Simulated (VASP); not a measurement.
TiO2: single point with PBE+U

The system is TiO2.

```
Ti O
1.0
    -1.86822    1.86822    5.10378
     1.86822   -1.86822    5.10378
     1.86822    1.86822   -5.10378
Ti O
2 4
Cartesian
  0.0000 0.0000 0.0000
  0.0000 1.8682 2.5519
  0.0000 0.0000 2.0431
  0.0000 1.8682 4.5950
  0.0000 1.8682 0.5088
  0.0000 0.0000 8.1645
```

| Property | Result |
| --- | --- |
| Program | VASP 6.6.1 |
| Task | single point |
| Functional | PBE |
| Potentials or basis | VASP PAW PBE potentials, release 64 (Ti_sv, O) |
| Cutoff | 600 eV |
| k mesh | 8 × 8 × 8 |
| Occupations | gaussian, width 0.05 eV |
| Spin | no spin polarisation |
| Hubbard terms | Ti d U = 4.0 eV |

```yaml
Pressure: 6.0 GPa
Largest_force: 0.163 eV/Å
Band_gap_on_the_k_mesh: 2.90 eV (least direct gap 3.10 eV)
```

Forces on the atoms (eV/Å):
```
Ti   0.000  0.000  0.000
Ti   0.000  0.000  0.000
O    0.000  0.000  0.163
O    0.000  0.000  0.163
O    0.000  0.000 -0.163
O    0.000  0.000 -0.163
```

Stress tensor (GPa, compression positive):
```
8.62 0.00 0.00
0.00 8.62 0.00
0.00 0.00 0.71
```

Levels at points of the mesh, in eV from the valence-band top:
| k point | band 20 | band 21 | band 22 | band 23 | band 24 | band 25 | band 26 | band 27 | band 28 | band 29 |
| --- | --- | --- | --- | --- | --- | --- | --- | --- | --- | --- |
| (0.00, 0.00, 0.00) | -0.87 | -0.83 | -0.83 | -0.27 | -0.27 | 2.90 | 3.44 | 4.82 | 4.82 | 4.83 |
| (0.50, 0.00, 0.00) | -1.79 | -1.66 | -0.82 | -0.69 | -0.69 | 3.93 | 3.95 | 3.97 | 4.25 | 4.84 |
| (0.50, 0.50, 0.00) | -2.27 | -1.77 | -1.77 | -0.10 | -0.10 | 3.63 | 3.63 | 4.10 | 4.10 | 5.41 |
| (0.50, 0.50, 0.50) | -1.38 | -1.14 | -1.14 | -0.01 | -0.01 | 3.16 | 3.16 | 4.50 | 4.50 | 4.91 |

Eigenvalues of the final occupation matrices:
| site | spin | trace | eigenvalues |
| --- | --- | --- | --- |
| site 1 d | 1 | 0.80 | 0.11 0.11 0.11 0.23 0.26 |
| site 1 d | 2 | 0.80 | 0.11 0.11 0.11 0.23 0.26 |
| site 2 d | 1 | 0.80 | 0.11 0.11 0.11 0.23 0.26 |
| site 2 d | 2 | 0.80 | 0.11 0.11 0.11 0.23 0.26 |

Wall time 11 min on 1 thread of Oxide Virtual Turin-like Processor, on a shared host, peak memory 0.36 GiB.

Caveat: the stress differs along the axes, from 1 to 9 GPa. A k mesh can miss the band edges.
